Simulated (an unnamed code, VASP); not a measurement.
Ga2IN3: VASP beside the unnamed code

INCAR

```
  PREC = Accurate
  ENCUT = 600
  EDIFF = 1E-6
  ISMEAR = 0
  SIGMA = 0.1
  LREAL = F
  LASPH = T
  NELM = 80
  ALGO = Normal
  ISIF = 3
  LWAVE = F
  LCHARG = F
  GGA = PE
  IBRION = 2
  NSW = 90
  EDIFFG = -0.04
```

File KPOINTS:

```
regular mesh
0
Gamma
  6 6 4
```

POSCAR

```
Ga2IN3
1.0
    5.5596955200      0.0000000000      0.0000000000
   -2.7798477600      4.8148375600      0.0000000000
    0.0000000000      0.0000000000      4.1781410000
Ga I N
2 1 3
Direct
    0.3333333300      0.6666666700      0.0000000000
    0.6666666700      0.3333333300      0.0000000000
    0.0000000000      0.0000000000      0.0000000000
    0.5000000000      0.0000000000      0.5000000000
    0.0000000000      0.5000000000      0.5000000000
    0.5000000000      0.5000000000      0.5000000000
```

Input for the unnamed code:

```yaml
crystal:
  lattice:
    - [5.55969552, 0.0, 0.0]
    - [-2.77984776, 4.81483756, 0.0]
    - [0.0, 0.0, 4.178141]
  atoms:
    - { symbol: Ga, position: [0.33333333, 0.66666667, 0.0] }
    - { symbol: Ga, position: [0.66666667, 0.33333333, 0.0] }
    - { symbol: I, position: [0.0, 0.0, 0.0] }
    - { symbol: "N", position: [0.5, 0.0, 0.5] }
    - { symbol: "N", position: [0.0, 0.5, 0.5] }
    - { symbol: "N", position: [0.5, 0.5, 0.5] }
basis:
  ecutwfc: 420
kpoints:
  mp_grid: { grid: [6, 6, 4] }
hamiltonian:
  xc: pbe
scf:
  occupations: { method: gaussian, width: 0.1 }
  lower_state_search: "off"
output:
  forces: true
  stress: true
  eigenvalues: true
relax:
  adjacent_minimum: "off"
  f_tol: 0.04
  max_steps: 70
  cell: { stress_tol: 0.4 }
```

Change from the starting cell: species swapped into the CeZn2Ni3 type (P6/mmm, No. 191).

Alike in both runs: task relaxation of cell and atoms; functional PBE; k mesh 6 × 6 × 4; occupations gaussian, width 0.1 eV; no spin polarisation.

|  | VASP | unnamed code |
| --- | --- | --- |
| version | VASP 6.6.1 | unnamed code |
| potentials or method | VASP PAW PBE potentials, release 64 (Ga_d, I, N), cutoff 600 eV | scalar-relativistic, plane waves, PAW |
| valence electrons in the cell | 48 | 58 |

```csv
,VASP,unnamed code,unnamed code less VASP
"gap on the k mesh at the Fermi level, each at its own relaxed structure (eV)",none,none,-
relaxed volume (Å³/atom),13.04,12.99,-0.043
relaxed length of the cell vector where the two differ most in proportion (Å),2.837,2.833,-0.0042
```

A gap of «none» marks a metal or a gap that the smearing closes. VASP's potentials hold 48 valence electrons a cell and the unnamed code's 58, so a difference there can come from the potentials and not from the codes.

The k mesh is coarse, so the values compare programs but aren't converged. Spin-orbit coupling is off throughout. Noted on VASP's run: the volume moved by over 15 %.

How long it took:

- unnamed code: 174 s of wall time on 1 thread of an Arm Neoverse N1, started by `dft run input.yaml --threads 1 --pin off --max-ram 2048MiB --backend cpu --events-out ev --progress --plain --runs-dir out`.

Each run was timed once on a shared host, so it is rough. The unnamed code's time covers its whole relaxation, of 13 steps. The unnamed code was a development build.
